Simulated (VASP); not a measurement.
Mg2CdN2:

```
Mg Cd N
1.0
     3.55288    0.00000    0.00000
    -1.77644    3.07689    0.00000
     0.00000    0.00000    5.98383
Mg Cd N
2 1 2
Direct
  0.66667 0.33333 0.15344
  0.33333 0.66667 0.84656
  0.00000 0.00000 0.50000
  0.66667 0.33333 0.77223
  0.33333 0.66667 0.22777
```

Base run:

| Item | Value |
| --- | --- |
| Program | VASP 6.6.1 |
| Functional | PBE |
| Potentials or basis | VASP PAW PBE potentials, release 64 (Mg, Cd, N) |
| Cutoff | 600 eV |
| k mesh | 6 × 6 × 4 |
| Occupations | gaussian, width 0.01 eV |
| Spin | no spin polarisation |

Its results: band gap on the k mesh 0.35 eV (least direct gap 0.68 eV); pressure -0.5 GPa; largest force 0.027 eV/Å.

Q: The run is repeated on the same cell with these changes: functional from PBE to PBEsol; occupations from gaussian, width 0.01 eV to gaussian, width 0.1 eV. What comes out?

A: Band gap on the k mesh 0.33 eV (least direct gap 0.65 eV); pressure -4.0 GPa; largest force 0.089 eV/Å.

Caveats: semilocal functionals underestimate gaps, and a narrow one can read as zero; the cell stands under tension (at least some runs); the PAW data sets were made with another functional, which shifts forces and pressure a little (at least some runs).

A k mesh can miss the band edges.

Wall-clock times with 5 atoms in the input: PBEsol single point, 30 s; PBE single point, 42 s. They ran on one MPI rank of Intel Xeon 8481C. Launch command: `mpirun -np 1 vasp_std > vasp.out`. Each time covers all that its run computed. The hosts were shared with other jobs.
